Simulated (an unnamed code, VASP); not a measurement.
B in VASP and in the unnamed code

```
B
1.0
     1.43741   -2.73707    0.00000
     1.43741    2.73707    0.00000
     0.00000    0.00000    5.46633
B
6
Direct
  0.15541 0.84459 0.70491
  0.84459 0.15541 0.70491
  0.84459 0.15541 0.29509
  0.15541 0.84459 0.29509
  0.34674 0.65326 0.00000
  0.65326 0.34674 0.00000
```

Alike in both runs: task relaxation of cell and atoms; functional PBE; k mesh 14 × 14 × 8; occupations gaussian, width 0.1 eV; no spin polarisation.

```csv
,VASP,unnamed code
version,VASP 6.6.1,unnamed code
potentials or method,"VASP PAW PBE potentials, release 64 (B)","scalar-relativistic, plane waves, PAW"
plane-wave cutoff (eV),600,420
valence electrons in the cell,18,18
```

The unnamed code gave:

| Item | Value |
| --- | --- |
| gap on the k mesh at the Fermi level, each at its own relaxed structure (eV) | none |
| relaxed volume (Å³/atom) | 8.86 |
| relaxed length of the cell vector where the two differ most in proportion (Å) | 6.913 |

What did VASP give for the same quantities?

gap on the k mesh at the Fermi level, each at its own relaxed structure (eV): none; relaxed volume (Å³/atom): 8.67; relaxed length of the cell vector where the two differ most in proportion (Å): 6.762.

A gap of «none» marks a metal or a gap that the smearing closes.

Noted on VASP's run: the volume moved by over 15 %.

How long it took:

- unnamed code: 5.7 min of wall time on 1 thread of an Arm Neoverse V1, started by `dft run input.yaml --threads 1 --pin off --max-ram 2560MiB --backend cpu --events-out ev --progress --plain --runs-dir out`.

Each run was timed once on a shared host, so it is rough. The unnamed code's time covers its whole relaxation, of 26 steps. The unnamed code was a development build.
